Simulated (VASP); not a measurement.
A run of VASP 6.6.1 is set up as follows.

File INCAR:

```
SYSTEM = CsBr
ALGO = Normal
EDIFF = 1E-6
ENCUT = 500
GGA = PE
GGA_COMPAT = .False.
ISIF = 2
ISMEAR = 0
LASPH = .True.
LCHARG = .False.
LREAL = .False.
LWAVE = .False.
NBANDS = 15
NELM = 120
PREC = Accurate
SIGMA = 0.01
```

Contents of KPOINTS:

```
k-points
0
Gamma
  4 4 4
  0 0 0
```

File POSCAR:

```
CsBr
1.0
    0.0000000000      4.0124379376      4.0124379376
    4.0124379376      0.0000000000      4.0124379376
    4.0124379376      4.0124379376      0.0000000000
Cs Br
1 1
Direct
    0.0000000000      0.0000000000      0.0000000000
    0.2500000000      0.2500000000      0.2500000000
```

Potentials or basis: VASP PAW PBE potentials, release 64 (Cs_sv, Br).

Run with:

```console
$ cat potpaw_PBE.64/Cs_sv/POTCAR potpaw_PBE.64/Br/POTCAR > POTCAR
$ mpirun -np 1 vasp_std > vasp.out
```

Q: Estimate the band gap on the k mesh.

A: 4.04 eV (least direct gap 4.27 eV).

Q: Estimate the pressure.

A: 0.5 GPa.

Caveat: the structure was generated, so it needn't be the stable form of CsBr; spin-orbit coupling is left out, which moves the levels of the heavy elements. A k mesh can miss the band edges.

Run time: the PBE single point behind this (2 atoms in its input) took 17 s of wall time on one MPI rank of Intel Xeon Platinum 8375C (Ice Lake). The host was shared with other jobs, which can slow a run.
